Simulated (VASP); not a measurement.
Crystal: Ta2H.

```xyz
3
Lattice="0.0000 2.7345 2.7345 2.7345 0.0000 2.7345 2.7345 2.7345 0.0000" Properties=species:S:1:pos:R:3 pbc="T T T"
Ta    4.1018    4.1018    4.1018
Ta    0.0000    0.0000    0.0000
H     1.3673    1.3673    1.3673
```

The cell was generated, and may not be a known phase.

```yaml
Program: VASP 6.6.1
Task: relaxation of cell and atoms
Functional: PBE
Potentials_or_basis: VASP PAW PBE potentials, release 64 (Ta_pv, H)
Cutoff: 500 eV
k_mesh: 6 × 6 × 6
Occupations: gaussian, width 0.1 eV
Spin: no spin polarisation
```

At the start: pressure 48.9 GPa; volume 13.63 Å³/atom.

Task: How do energy, volume and symmetry change on relaxing?

Result: Over 3 steps the energy falls by 602.2 meV/atom and the volume is 18.72 Å³/atom (+37.4 %); space group F-43m (No. 216, to 0.1 Å) before and after.

The path:
| step | energy change (eV) | largest force (eV/Å) | pressure (GPa) | volume (Å³) |
| --- | --- | --- | --- | --- |
| 1 | 0.0000 | 0.0000 | 48.91 | 40.89 |
| 2 | -1.0697 | 0.0000 | -13.12 | 70.80 |
| 3 | -1.8066 | 0.0000 | -0.29 | 56.17 |

Final structure:
```cif
data_structure
_symmetry_space_group_name_H-M 'P 1'
_symmetry_Int_Tables_number 1
_cell_length_a 4.2988
_cell_length_b 4.2988
_cell_length_c 4.2988
_cell_angle_alpha 60.000
_cell_angle_beta 60.000
_cell_angle_gamma 60.000
_cell_volume 56.17
loop_
_atom_site_label
_atom_site_type_symbol
_atom_site_fract_x
_atom_site_fract_y
_atom_site_fract_z
_atom_site_occupancy
Ta1 Ta 0.75000 0.75000 0.75000 1
Ta2 Ta 0.00000 0.00000 0.00000 1
H1 H 0.25000 0.25000 0.25000 1
```

Caveat: the volume moved by over 15 % at a fixed basis, so the end points are rough.

Time and hardware: the PBE cell relaxation behind this (3 atoms in its input) took 42 s of wall time on one MPI rank of Intel Xeon 8481C. Launch command: `mpirun -np 1 vasp_std > vasp.out`. The host was shared, so the time is rough.
